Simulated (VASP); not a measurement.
**TiCo: single point with PBE**

Crystal: TiCo.

```
CELL_PARAMETERS angstrom
2.98611 0.00000 0.00000
0.00000 2.98611 0.00000
0.00000 0.00000 5.97222
ATOMIC_POSITIONS crystal
Ti 0.00000 0.00000 0.00000
Ti 0.00000 0.00000 0.50000
Co 0.50000 0.50000 0.25000
Co 0.50000 0.50000 0.75000
```

```yaml
Program: VASP 6.6.1
Task: single point
Functional: PBE
Potentials_or_basis: VASP PAW PBE potentials, release 64 (Ti_sv, Co)
Cutoff: 520 eV
k_mesh: 12 × 12 × 6
Occupations: fermi-dirac, width 0.03 eV
Spin: no spin polarisation
```

```
Pressure               : -2.9 GPa
Band gap on the k mesh : zero (bands 21 and 22 overlap by 1.27 eV)
```

Levels at points of the mesh, in eV from the Fermi level:
```
           k point  band 19  band 20  band 21  band 22  band 23  band 24
(0.00, 0.00, 0.00)    -1.46    -1.04    -0.80     0.10     0.62     0.62
(0.50, 0.00, 0.00)    -0.80    -0.60    -0.16     0.10     0.62     0.62
(0.50, 0.50, 0.00)    -0.60    -0.57    -0.57    -0.16     0.63     0.63
(0.00, 0.00, 0.50)    -1.27    -1.27     0.16     0.16     0.84     0.84
(0.50, 0.00, 0.50)    -1.26    -1.26    -0.24    -0.24     0.43     0.43
(0.50, 0.50, 0.50)    -1.04    -1.04    -0.59    -0.59    -0.21    -0.21
```

Wall time 3.2 min on 1 thread of Oxide Virtual Turin-like Processor, on a shared host, peak memory 0.25 GiB.

Caveat: the run has no spin polarisation. Spin polarisation is off, so any magnetic state and its effect on volume and gap are missing.
